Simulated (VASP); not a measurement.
# NbIn2Se3 (P-6m2) in VASP: further runs

The runs below take NbIn2Se3 through single point, relaxation of cell and atoms, with PBE.

All numbers are computed with VASP 6.6.1; they aren't measurements. Logs are shortened: lines on timing, memory, paths and dates and some standing lists are left out, and cuts for length are marked.

## 1. The cell of the first run

It takes space group P-6m2 (No. 187, hexagonal). Conventional cell: a = 3.682 Å, b = 3.682 Å, c = 12.034 Å, α = 90.00°, β = 90.00°, γ = 120.00°. Within 3.5 Å of Nb (site symmetry -6m2) lie 6 Se at 2.65 Å. Within 3.8 Å of In (site symmetry 3m) lie 6 Se at 2.89 to 3.26 Å and 6 In at 3.68 Å. Se (site symmetry 3m) has 3 Nb at 2.65 Å and 1 Se at 3.18 Å and 3 In at 3.26 Å within 3.5 Å. Se (site symmetry -6m2) has 6 In at 2.89 Å and 6 Se at 3.68 Å within 3.8 Å.

## 2. Single point, PBE

Input file INCAR:

```
PREC = Accurate
ENCUT = 520
EDIFF = 1E-6
ISMEAR = 0
SIGMA = 0.15
LREAL = F
LASPH = T
NELM = 60
ALGO = Normal
ISIF = 2
LWAVE = F
LCHARG = F
GGA = PE
NBANDS = 38
```

Input file KPOINTS:

```
regular mesh
0
Gamma
  4 4 1
```

Input file POSCAR:

```
NbIn2Se3
1.0
    3.6817204190      0.0000000000      0.0000000000
   -1.8408602095      3.1884634125      0.0000000000
    0.0000000000      0.0000000000     12.0336603893
Nb In Se
1 2 3
Direct
    0.0000000000      0.0000000000      0.0000000000
    0.6666666667      0.3333333333      0.6622868555
    0.6666666667      0.3333333333      0.3377131445
    0.3333333333      0.6666666667      0.8679417815
    0.3333333333      0.6666666667      0.1320582185
    0.0000000000      0.0000000000      0.5000000000
```

Potentials or basis: VASP PAW PBE potentials, release 64 (Nb_sv, In_d, Se).

The run is started by

```console
cat potpaw_PBE.64/Nb_sv/POTCAR potpaw_PBE.64/In_d/POTCAR potpaw_PBE.64/Se/POTCAR > POTCAR
mpirun -np 1 vasp_std > vasp.out
```

OUTCAR:

```text
PREC = Accurate
   ENCUT = 520
   EDIFF = 1E-6
   ISMEAR = 0
   LREAL = F
   LASPH = T
   NELM = 60
   ISIF = 2
   GGA = PE

 ion  position               nearest neighbor table
   1  0.000  0.000  0.000-   4 2.65   5 2.65   4 2.65   5 2.65   4 2.65   5 2.65
   2  0.667  0.333  0.662-   6 2.89   6 2.89   6 2.89   4 3.26   4 3.26   4 3.26   3 3.91
   3  0.667  0.333  0.338-   6 2.89   6 2.89   6 2.89   5 3.26   5 3.26   5 3.26   2 3.91
   4  0.333  0.667  0.868-   1 2.65   1 2.65   1 2.65   2 3.26   2 3.26   2 3.26
   5  0.333  0.667  0.132-   1 2.65   1 2.65   1 2.65   3 3.26   3 3.26   3 3.26
   6  0.000  0.000  0.500-   2 2.89   3 2.89   2 2.89   3 2.89   2 2.89   3 2.89

  LATTYP: Found a hexagonal cell.
 ALAT       =     3.6817204190
 C/A-ratio  =     3.2684883749

  Lattice vectors:

 A1 = (   3.6817204190,   0.0000000000,   0.0000000000)
 A2 = (  -1.8408602095,   3.1884634125,   0.0000000000)
 A3 = (   0.0000000000,   0.0000000000,  12.0336603893)

Analysis of symmetry for initial positions (statically):
=====================================================================
 Subroutine PRICEL returns:
 Original cell was already a primitive cell.

 Routine SETGRP: Setting up the symmetry group for a
 hexagonal supercell.

 Subroutine GETGRP returns: Found 12 space group operations
 (whereof 12 operations were pure point group operations)
 out of a pool of 24 trial point group operations.

The static configuration has the point symmetry D_3h.

Analysis of symmetry for dynamics (positions and initial velocities):
=====================================================================
 Subroutine PRICEL returns:
 Original cell was already a primitive cell.

 Routine SETGRP: Setting up the symmetry group for a
 hexagonal supercell.

 Subroutine GETGRP returns: Found 12 space group operations
 (whereof 12 operations were pure point group operations)
 out of a pool of 24 trial point group operations.

The dynamic configuration has the point symmetry D_3h.

 Subroutine INISYM returns: Found 12 space group operations
 (whereof 12 operations are pure point group operations),
 and found     1 'primitive' translations

----------------------------------------------------------------------------------------

                                     Primitive cell

  volume of cell :     141.2635

  direct lattice vectors                    reciprocal lattice vectors
     3.681720419  0.000000000  0.000000000     0.271612150  0.156815348  0.000000000
    -1.840860209  3.188463412  0.000000000     0.000000000  0.313630696  0.000000000
     0.000000000  0.000000000 12.033660389     0.000000000  0.000000000  0.083100234
[... 77 lines left out ...]
   ISIF   =      2    stress and relaxation
   ISYM   =      2    0-nonsym 1-usesym 2-fastsym
   POTIM  = 0.5000    time-step for ionic-motion
   TEBEG  =    0.0;   TEEND  =   0.0 temperature during run
   PSTRESS=    0.0 pullay stress
   NELECT =      57.0000    total number of electrons
   NUPDOWN=      -1.0000    fix difference up-down
   EMIN   =  10.00;   EMAX   =-10.00  energy-range for DOS
   EFERMI =   0.00;   METHOD = LEGACY
   ISMEAR =     0;   SIGMA  =   0.15  broadening in eV -4-tet -1-fermi 0-gaus
   EFERMI_NEDOS =   21; number of points for ismear=-14 and -15
   IALGO  =     38    algorithm
   IMIX   =      4    mixing-type and parameters
     AMIX     =   0.40;   BMIX     =  1.00
     AMIX_MAG =   1.60;   BMIX_MAG =  1.00
  volume/ion in A,a.u.               =      23.54       158.88
  Fermi-wavevector in a.u.,A,eV,Ry     =   1.209734  2.286065 19.911523  1.463456
  Thomas-Fermi vector in A             =   2.345302
   LORBIT       =      0    0 simple, 1 ext, 2 COOP (PROOUT), +10 PAW based schemes
   GGA     = PE    functional components
   LHFCALC =     F    Hartree Fock is set to
   AEXX    =    0.0000 exact exchange contribution
   IVDW    =     0    specifies the selected vdW correction
   LEPSILON=     F    determine dielectric tensor
   LRPA    =     F    only Hartree local field effects (RPA)
 non-spin polarized calculation
 Gauss-broadening in eV      SIGMA  =   0.15
  energy-cutoff  :      520.00
  volume of cell :      141.26
 maximum number of plane-waves:      3842
 NGX is ok and might be reduce to    28
   NGX = 13   NGY = 13   NGZ = 45

 number of electron      57.0000003 magnetization

 Free energy of the ion-electron system (eV)
  ---------------------------------------------------
  ext. energy  EPLUGINS =         0.00000000
  ---------------------------------------------------
  free energy    TOTEN  =       -29.11078329 eV

  energy without entropy =      -29.09580834  energy(sigma->0) =      -29.10329581

 E-fermi :   6.4013     XC(G=0): -10.2067

 val. band max:        6.2186546304   @ k =   0.2500   0.2500   0.0000
 cond. band min:       6.5823519036   @ k =   0.2500   0.0000   0.0000
 fundamental gap:      0.3636972732
 Fermi energy:         6.4013413322

 k-point     1 :       0.0000    0.0000    0.0000
  band No.  band energies     occupation
      1     -48.8521      2.00000
      2     -24.9374      2.00000
      3     -24.8588      2.00000
      4     -24.8588      2.00000
      5      -8.2355      2.00000
      6      -8.1712      2.00000
[... 153 lines left out ...]
     37      10.4703      0.00000
     38      11.8340      0.00000

------------------------ aborting loop because EDIFF is reached ----------------------------------------

  FORCE on cell =-STRESS in cart. coord.  units (eV):
  Direction    XX          YY          ZZ          XY          YZ          ZX
  --------------------------------------------------------------------------------------
  -------------------------------------------------------------------------------------
  Total       -0.1493742     -0.1493742      0.2925563      0.0000000      0.0000000      0.0000000
  in kB       -1.6941663     -1.6941663      3.3181048      0.0000000      0.0000000      0.0000000
  external PRESSURE =      -0.0234093 kB  Pullay stress =       0.0000000 kB

 VOLUME and BASIS-vectors are now :
 -----------------------------------------------------------------------------
  energy-cutoff  :      520.00
  volume of cell :      141.26
      direct lattice vectors                 reciprocal lattice vectors
     3.681720419  0.000000000  0.000000000     0.271612150  0.156815348  0.000000000
    -1.840860209  3.188463412  0.000000000     0.000000000  0.313630696  0.000000000
     0.000000000  0.000000000 12.033660389     0.000000000  0.000000000  0.083100234

 POSITION                                       TOTAL-FORCE (eV/Angst)
 -----------------------------------------------------------------------------------
      0.00000      0.00000      0.00000         0.000000      0.000000      0.000000
      1.84086      1.06282      7.96974         0.000000     -0.000000      0.032825
      1.84086      1.06282      4.06393         0.000000     -0.000000     -0.032825
     -0.00000      2.12564     10.44452        -0.000000     -0.000000     -0.000646
     -0.00000      2.12564      1.58914        -0.000000      0.000000      0.000646
      0.00000      0.00000      6.01683         0.000000      0.000000      0.000000
 -----------------------------------------------------------------------------------
    total drift:                                0.000000     -0.000000      0.000000

  FREE ENERGIE OF THE ION-ELECTRON SYSTEM (eV)
  ---------------------------------------------------
  free  energy   TOTEN  =       -29.1107832916 eV

  energy  without entropy=      -29.0958083380  energy(sigma->0) =      -29.10329581
```

OSZICAR:

```text
N       E                     dE             d eps       ncg     rms          rms(c)
DAV:   1     0.628232338189E+03    0.62823E+03   -0.26012E+04   304   0.170E+03
DAV:   2     0.610582316175E+02   -0.56717E+03   -0.54859E+03   304   0.498E+02
DAV:   3    -0.246378074500E+02   -0.85696E+02   -0.82979E+02   380   0.195E+02
DAV:   4    -0.301709521856E+02   -0.55331E+01   -0.54629E+01   480   0.456E+01
DAV:   5    -0.304607795280E+02   -0.28983E+00   -0.28899E+00   482   0.835E+00    0.902E+00
DAV:   6    -0.294057564183E+02    0.10550E+01   -0.60315E+00   448   0.162E+01    0.455E+00
DAV:   7    -0.291326945989E+02    0.27306E+00   -0.18142E+00   536   0.731E+00    0.281E+00
DAV:   8    -0.291109404653E+02    0.21754E-01   -0.23524E-01   416   0.275E+00    0.668E-01
DAV:   9    -0.291112168538E+02   -0.27639E-03   -0.48781E-02   456   0.143E+00    0.410E-01
DAV:  10    -0.291105913502E+02    0.62550E-03   -0.58144E-03   432   0.424E-01    0.213E-01
DAV:  11    -0.291108040924E+02   -0.21274E-03   -0.13456E-03   400   0.187E-01    0.511E-02
DAV:  12    -0.291107796843E+02    0.24408E-04   -0.31393E-04   464   0.999E-02    0.400E-02
DAV:  13    -0.291107811260E+02   -0.14418E-05   -0.21907E-05   400   0.244E-02    0.258E-02
DAV:  14    -0.291107838530E+02   -0.27270E-05   -0.13877E-05   408   0.322E-02    0.779E-03
DAV:  15    -0.291107832916E+02    0.56145E-06   -0.27309E-06   312   0.895E-03
   1 F= -.29110783E+02 E0= -.29103296E+02  d E =-.149750E-01
```

stdout:

```text
POSCAR found type information on POSCAR NbInSe
 POSCAR found :  3 types and       6 ions
 scaLAPACK will be used
 LDA part: xc-table for (Slater+PW92), standard interpolation
 POSCAR, INCAR and KPOINTS ok, starting setup
 FFT: planning ... GRIDC
 FFT: planning ... GRID_SOFT
 FFT: planning ... GRID
 WAVECAR not read
 entering main loop
```

Run time: 23 s. Hardware: 1 thread of Intel Xeon Platinum 8488C (Sapphire Rapids), shared host; peak memory 0.25 GiB.

What came out:

- Free energy: -29.1108 eV
- Pressure: 0.0 GPa
- Largest force: 0.033 eV/Å

Forces in eV/Å, atoms in the order of the input:
```
Nb   0.000  0.000  0.000
In   0.000  0.000  0.033
In   0.000  0.000 -0.033
Se   0.000  0.000 -0.001
Se   0.000  0.000  0.001
Se   0.000  0.000  0.000
```

Stress tensor (GPa, compression positive):
```
-0.17  0.00  0.00
 0.00 -0.17  0.00
 0.00  0.00  0.33
```

Levels at points of the mesh, in eV from the Fermi level:
```tsv
k point	band 26	band 27	band 28	band 29	band 30	band 31
(0.00, 0.00, 0.00)	-0.67	-0.67	0.67	1.42	1.94	1.94
(0.50, 0.00, 0.00)	-1.76	-1.49	-1.17	-0.50	0.86	1.55
```

Caveat: the k points lie up to 0.52 Å⁻¹ apart; spin-orbit coupling is left out, which moves the levels of the heavy elements.

## 3. Relaxation of cell and atoms, PBE

This run uses another cell than the first one, of 24.10 Å³/atom, 1.024 times its volume.

Input file INCAR:

```
SYSTEM = NbIn2Se3
PREC = Accurate
ENCUT = 600
EDIFF = 1E-6
ISMEAR = 0
SIGMA = 0.15
LREAL = .False.
LASPH = .True.
NELM = 100
ALGO = Normal
ISIF = 3
LWAVE = .False.
LCHARG = .False.
GGA = PE
IBRION = 2
NSW = 36
EDIFFG = -0.08
```

Input file KPOINTS:

```
regular mesh
0
Gamma
  4 4 1
  0 0 0
```

Input file POSCAR:

```
NbIn2Se3
1.0
    3.4600000000      0.0000000000      0.0000000000
   -1.7300000000      2.9964479000      0.0000000000
    0.0000000000      0.0000000000     13.9500000000
Nb In Se
1 2 3
Direct
    0.0000000000      0.0000000000      0.0000000000
    0.6666666700      0.3333333300      0.6900000000
    0.6666666700      0.3333333300      0.3100000000
    0.3333333300      0.6666666700      0.8800000000
    0.3333333300      0.6666666700      0.1200000000
    0.0000000000      0.0000000000      0.5000000000
```

Potentials or basis: VASP PAW PBE potentials, release 64 (Nb_sv, In_d, Se).

The run is started by

```console
cat potpaw_PBE.64/Nb_sv/POTCAR potpaw_PBE.64/In_d/POTCAR potpaw_PBE.64/Se/POTCAR > POTCAR
mpirun -np 1 vasp_std > vasp.out
```

It took 5.9 min on 1 thread of Intel Xeon Platinum 8488C (Sapphire Rapids), shared host; peak memory 0.3 GiB.

Results (log left out):

```
Free energy                            : -28.7870 eV
Relaxed volume                         : 27.53 Å³/atom
Relaxed cell                           : a = 3.574 Å, b = 3.574 Å, c = 14.929 Å, α = 90.00°, β = 90.00°, γ = 120.00°
Space group after relaxing (to 0.05 Å) : P-6m2 (No. 187)
Energy gained by relaxing              : 52.1 meV/atom
Ionic steps                            : 17
Pressure after relaxing                : -0.2 GPa
Largest force after relaxing           : 0.059 eV/Å
```

Forces in eV/Å, atoms in the order of the input:
```
Nb   0.000  0.000  0.000
In   0.000  0.000  0.041
In   0.000  0.000 -0.041
Se   0.000  0.000 -0.059
Se   0.000  0.000  0.059
Se   0.000  0.000  0.000
```

Stress tensor (GPa, compression positive):
```
-0.14  0.00  0.00
 0.00 -0.14  0.00
 0.00  0.00 -0.33
```

Step by step:
| step | energy change (eV) | largest force (eV/Å) | pressure (GPa) | volume (Å³) |
| --- | --- | --- | --- | --- |
| 1 | 0.0000 | 0.4785 | 0.30 | 144.63 |
| 2 | -0.0245 | 0.4509 | -0.11 | 145.59 |
| 3 | -0.0725 | 0.3919 | -1.23 | 148.46 |
| 4 | -0.0750 | 0.8550 | -3.00 | 154.24 |
| 5 | -0.0891 | 0.5848 | -2.12 | 151.22 |
| 6 | -0.0976 | 0.5615 | -2.03 | 151.13 |
| 7 | -0.1213 | 0.4913 | -1.71 | 150.86 |
| 8 | -0.1610 | 0.3492 | -1.03 | 150.32 |
| 9 | -0.2056 | 0.1790 | 0.57 | 149.23 |
| 10 | -0.2084 | 0.1230 | 1.24 | 148.82 |
| 11 | -0.2240 | 0.1051 | 1.18 | 149.93 |
| 12 | -0.2584 | 0.0287 | 1.04 | 153.32 |
| 13 | -0.2765 | 0.0993 | 1.16 | 160.24 |
| 14 | -0.2984 | 0.2011 | -0.47 | 164.71 |
| 15 | -0.2985 | 0.1946 | -0.44 | 164.59 |
| 16 | -0.3120 | 0.0244 | -0.25 | 165.09 |
| 17 | -0.3126 | 0.0591 | -0.20 | 165.18 |

Final structure:
```
CELL_PARAMETERS angstrom
3.57443 0.00000 0.00000
-1.78721 3.09554 0.00000
0.00000 0.00000 14.92885
ATOMIC_POSITIONS crystal
Nb 0.00000 0.00000 0.00000
In 0.66667 0.33333 0.64137
In 0.66667 0.33333 0.35863
Se 0.33333 0.66667 0.88960
Se 0.33333 0.66667 0.11040
Se 0.00000 0.00000 0.50000
```

Levels at points of the mesh, in eV from the Fermi level:
```csv
k point,band 24,band 25,band 26,band 27,band 28,band 29,band 30,band 31,band 32,band 33
"(0.00, 0.00, 0.00)",-1.12,-1.12,-0.54,0.25,0.25,0.59,2.52,2.66,2.66,2.89
"(0.50, 0.00, 0.00)",-2.49,-1.34,-1.33,-1.06,-1.00,-0.30,0.18,1.58,2.21,2.56
```

Caveat: the k points lie up to 0.51 Å⁻¹ apart in the final cell; spin-orbit coupling is left out, which moves the levels of the heavy elements; the relaxation stopped at a loose force limit of 0.08 eV/Å, so its end isn't a converged minimum.

## 4. Single point, PBE

Input file INCAR:

```
SYSTEM = NbIn2Se3
PREC     = Accurate       ! precision mode
ENCUT    = 520            ! plane-wave cutoff, eV
EDIFF    = 1E-7           ! SCF threshold, eV
ISMEAR   = 0              ! smearing method
SIGMA    = 0.2            ! smearing width, eV
LREAL    = .FALSE.        ! projectors in reciprocal space
LASPH    = .TRUE.         ! aspherical terms in the spheres
NELM     = 60             ! most SCF steps
ALGO     = Normal         ! electronic algorithm
ISIF     = 2              ! what is computed and relaxed
LWAVE    = .FALSE.        ! write WAVECAR
LCHARG   = .TRUE.         ! write CHGCAR
GGA      = PE             ! functional
LELF     = .TRUE.         ! ELF
LVHAR    = .TRUE.       
NBANDS   = 69             ! bands
```

Input file KPOINTS:

```
Automatic mesh
0
G
  6 6 1
  0 0 0
```

Input file POSCAR:

```
NbIn2Se3
1.0
    3.6706847107      0.0000000000      0.0000000000
   -1.8353423553      3.1789062087      0.0000000000
    0.0000000000      0.0000000000     25.2391247689
Nb In Se
2 4 6
Direct
    0.0000000000      0.0000000000      0.0000000000
    0.0000000000      0.0000000000      0.5000000000
    0.6666666667      0.3333333333      0.3275917174
    0.6666666667      0.3333333333      0.8275917174
    0.6666666667      0.3333333333      0.1724082826
    0.6666666667      0.3333333333      0.6724082826
    0.3333333333      0.6666666667      0.4363959216
    0.3333333333      0.6666666667      0.9363959216
    0.3333333333      0.6666666667      0.0636040784
    0.3333333333      0.6666666667      0.5636040784
    0.0000000000      0.0000000000      0.2500000000
    0.0000000000      0.0000000000      0.7500000000
```

The run is started by

```console
cat potpaw_PBE.64/Nb_sv/POTCAR potpaw_PBE.64/In_d/POTCAR potpaw_PBE.64/Se/POTCAR > POTCAR
mpirun -np 1 vasp_std > vasp.out
```

Wall time 3.2 min (1 thread of Intel Xeon Platinum 8488C (Sapphire Rapids), shared host); peak memory 0.43 GiB.

The run converged. Its results:

```yaml
Free_energy: -58.0038 eV
Pressure: 0.1 GPa
Largest_force: 0.016 eV/Å
Band_gap_on_the_k_mesh: zero (band 57 reaches 6.81 eV, above the bottom of band 58 at 5.32 eV)
```

Forces in eV/Å, atoms in the order of the input:
```
Nb   0.000  0.000  0.000
Nb   0.000  0.000  0.000
In   0.000  0.000  0.016
In   0.000  0.000  0.016
In   0.000  0.000 -0.016
In   0.000  0.000 -0.016
Se   0.000  0.000  0.002
Se   0.000  0.000  0.002
Se   0.000  0.000 -0.002
Se   0.000  0.000 -0.002
Se   0.000  0.000  0.000
Se   0.000  0.000  0.000
```

Stress tensor (GPa, compression positive):
```
-0.22  0.00  0.00
 0.00 -0.22  0.00
 0.00  0.00  0.76
```

Levels at points of the mesh, in eV from the Fermi level:
```csv
k point,band 53,band 54,band 55,band 56,band 57,band 58,band 59,band 60,band 61,band 62
"(0.00, 0.00, 0.00)",-0.14,-0.14,-0.14,0.76,1.22,1.28,2.21,2.21,2.21,2.21
"(0.50, 0.00, 0.00)",-1.30,-1.13,-1.04,-0.71,-0.32,-0.27,1.01,1.21,1.82,1.86
```

Caveat: spin-orbit coupling is left out, which moves the levels of the heavy elements.

## 5. The runs side by side

| task | cell | k mesh | cutoff (eV) | smearing | gap on the mesh (eV) | pressure (GPa) | largest force (eV/Å) |
| --- | --- | --- | --- | --- | --- | --- | --- |
| single point | a = 3.682, b = 3.682, c = 12.034 Å, angles 90.0, 90.0, 120.0°, 6 atoms | 4 × 4 × 1 | 520 | gaussian 0.15 eV | none | 0.0 | 0.03 |
| relaxation of cell and atoms | relaxed from a = 3.460, b = 3.460, c = 13.950 Å, angles 90.0, 90.0, 120.0°, 6 atoms | 4 × 4 × 1 | 600 | gaussian 0.15 eV | none | -0.2 | 0.06 |
| single point | a = 3.671, b = 3.671, c = 25.239 Å, angles 90.0, 90.0, 120.0°, 12 atoms | 6 × 6 × 1 | 520 | gaussian 0.2 eV | none | 0.1 | 0.02 |

Alike in all rows: level PBE; potentials or basis VASP PAW PBE potentials, release 64 (Nb_sv, In_d, Se); no spin polarisation.

Caveats: some runs use coarse meshes; spin-orbit coupling is left out, which moves the levels of the heavy elements; the relaxation stopped at a loose force limit of 0.08 eV/Å, so its end isn't a converged minimum (some runs).

Total energies depend on the potentials used, so only differences within one code and one set of settings carry meaning.
